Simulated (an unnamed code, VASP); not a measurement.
InSe in VASP and in the unnamed code

INCAR

```
PREC = Accurate
ENCUT = 520
EDIFF = 1E-7
ISMEAR = 0
SIGMA = 0.05
LREAL = F
LASPH = T
NELM = 60
ALGO = Normal
ISIF = 2
LWAVE = F
LCHARG = F
GGA = PS
NBANDS = 27
```

Contents of KPOINTS:

```
Automatic mesh
0
Gamma
  12 12 12
```

File POSCAR:

```
InSe
1.0
    2.1093396312      1.2178278039      8.2723421489
   -2.1093396312      1.2178278039      8.2723421489
    0.0000000000     -2.4356556078      8.2723421489
In Se
2 2
Direct
   -0.0020452328     -0.0020452328     -0.0020452328
    0.1148160249      0.1148160249      0.1148160249
    0.6070479599      0.6070479599      0.6070479599
    0.8378812480      0.8378812480      0.8378812480
```

Input for the unnamed code:

```yaml
crystal:
  lattice:
    - [2.1093396312, 1.2178278039, 8.2723421489]
    - [-2.1093396312, 1.2178278039, 8.2723421489]
    - [0.0, -2.4356556078, 8.2723421489]
  atoms:
    - { symbol: In, position: [-0.0020452328, -0.0020452328, -0.0020452328] }
    - { symbol: In, position: [0.1148160249, 0.1148160249, 0.1148160249] }
    - { symbol: Se, position: [0.6070479599, 0.6070479599, 0.6070479599] }
    - { symbol: Se, position: [0.837881248, 0.837881248, 0.837881248] }
basis:
  ecutwfc: 420
kpoints:
  mp_grid: { grid: [12, 12, 12] }
hamiltonian:
  xc: pbesol
scf:
  occupations: { method: gaussian, width: 0.05 }
output:
  forces: true
  stress: true
  eigenvalues: true
```

Alike in both runs: task single point; functional PBEsol; k mesh 12 × 12 × 12; occupations gaussian, width 0.05 eV; no spin polarisation.

|  | VASP | unnamed code |
| --- | --- | --- |
| version | VASP 6.6.1 | unnamed code |
| potentials or method | VASP PAW PBE potentials, release 64 (In_d, Se) | scalar-relativistic, plane waves, PAW |
| plane-wave cutoff (eV) | 520 | 420 |
| valence electrons in the cell | 38 | 58 |

```tsv
	VASP	unnamed code	unnamed code less VASP
gap on the k mesh at the Fermi level (eV)	none	none	-
pressure (GPa)	-5.8	-5.8	-0.02
rms of the force components (eV/Å)	0.614	0.620	+0.0060
```

VASP's potentials were made for PBE, not for PBEsol. Atom by atom the forces differ by 0.006 eV/Å (rms over components). A gap of «none» marks a metal or a gap that the smearing closes. With one functional, cell and mesh, what is left measures potentials, basis and numerics. VASP's potentials hold 38 valence electrons a cell and the unnamed code's 58, so a difference there can come from the potentials and not from the codes.
